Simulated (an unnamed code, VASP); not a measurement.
# LiAuBr2 in VASP and in the unnamed code

File INCAR:

```
SYSTEM = LiAuBr2
ALGO = Normal
EDIFF = 1E-6
EDIFFG = -0.001
ENCUT = 600
GGA = PS
IBRION = 2
ISIF = 3
ISMEAR = 0
LASPH = .True.
LCHARG = .False.
LREAL = .False.
LWAVE = .False.
NELM = 100
NSW = 80
PREC = Accurate
SIGMA = 0.01
```

The input KPOINTS:

```
k-points
0
Gamma
  9 9 9
  0 0 0
```

Contents of POSCAR:

```
LiAuBr2
1.0
    2.0207168877      1.1666614391      6.1628203039
   -2.0207168877      1.1666614391      6.1628203039
    0.0000000000     -2.3333228781      6.1628203039
Li Au Br
1 1 2
Direct
    0.5000000000      0.5000000000      0.5000000000
    0.0000000000      0.0000000000      0.0000000000
    0.7527361001      0.7527361001      0.7527361001
    0.2472638999      0.2472638999      0.2472638999
```

Input for the unnamed code:

```yaml
crystal:
  lattice:
    - [2.0207168877, 1.1666614391, 6.1628203039]
    - [-2.0207168877, 1.1666614391, 6.1628203039]
    - [0.0, -2.3333228781, 6.1628203039]
  atoms:
    - { symbol: Li, position: [0.5, 0.5, 0.5] }
    - { symbol: Au, position: [0.0, 0.0, 0.0] }
    - { symbol: Br, position: [0.7527361001, 0.7527361001, 0.7527361001] }
    - { symbol: Br, position: [0.2472638999, 0.2472638999, 0.2472638999] }
basis:
  ecutwfc: 420
kpoints:
  mp_grid: { grid: [9, 9, 9] }
hamiltonian:
  xc: pbesol
scf:
  occupations: { method: fixed }
output:
  forces: true
  stress: true
  eigenvalues: true
relax:
  adjacent_minimum: "off"
  f_tol: 0.001
  max_steps: 60
  cell: { stress_tol: 0.01 }
```

Alike in both runs: task relaxation of cell and atoms; functional PBEsol; k mesh 9 × 9 × 9; no spin polarisation.

|  | VASP | unnamed code |
| --- | --- | --- |
| version | VASP 6.6.1 | unnamed code |
| potentials or method | VASP PAW PBE potentials, release 64 (Li_sv, Au, Br) | scalar-relativistic, plane waves, PAW |
| plane-wave cutoff (eV) | 600 | 420 |
| occupations | gaussian, width 0.01 eV | fixed |
| valence electrons in the cell | 28 | 36 |

|  | VASP | unnamed code | unnamed code less VASP |
| --- | --- | --- | --- |
| gap on the k mesh at the Fermi level, each at its own relaxed structure (eV) | 0.80 | 0.80 | +0.001 |
| relaxed volume (Å³/atom) | 21.80 | 21.82 | +0.018 |
| relaxed length of the cell vector where the two differ most in proportion (Å) | 6.590 | 6.593 | +0.0025 |

VASP's potentials were made for PBE, not for PBEsol. VASP's potentials hold 28 valence electrons a cell and the unnamed code's 36, so a difference there can come from the potentials and not from the codes.

Neither program's run includes spin-orbit coupling. Noted on VASP's run: the cutoff is under 1.25 times that of the potentials, so the pressure is a little rough.
